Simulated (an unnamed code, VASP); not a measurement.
## InAs in VASP and in the unnamed code

```
In As
1.0
    -0.03285    3.05229    3.05229
     3.05229   -0.03285    3.05229
     3.05229    3.05229   -0.03285
In As
1 1
Direct
  0.99907 0.99907 0.99907
  0.25093 0.25093 0.25093
```

Change from the starting cell: epitaxial_111 strain +1.0%.

Alike in both runs: task single point; functional r2SCAN; k mesh 8 × 8 × 8; occupations fermi-dirac, width 0.02 eV; no spin polarisation.

|  | VASP | unnamed code |
| --- | --- | --- |
| version | VASP 6.6.1 | unnamed code |
| potentials or method | VASP PAW PBE potentials, release 64 (In_d, As) | plane waves, PAW |
| plane-wave cutoff (eV) | 520 | 500 |
| valence electrons in the cell | 18 | 28 |

VASP gave:

- pressure (GPa): -0.8
- traceless stress, the component that is largest in VASP (GPa): 0.37
- rms of the force components (eV/Å): 0.003

**Question.** Estimate the unnamed code's values.

**Answer.** Pressure (GPa): -0.7; traceless stress, the component that is largest in VASP (GPa): 0.37; rms of the force components (eV/Å): 0.003.

VASP's potentials were made for PBE, not for r2SCAN. Atom by atom the forces differ by 0.000 eV/Å (rms over components). VASP's potentials hold 18 valence electrons a cell and the unnamed code's 28, so a difference there can come from the potentials and not from the codes.

Cost of the runs:

- unnamed code: 5.9 s of wall time on 2 threads of an AMD EPYC 7R13 (Zen 3), started by `dft run input.yaml --threads 2 --pin off --max-ram 20275MiB --backend cpu --events-out ev --progress --plain --runs-dir out`.

Each time is that of a single run on a host shared with other jobs, which can slow it. A run may also have computed things that aren't shown. The unnamed code was a development build.
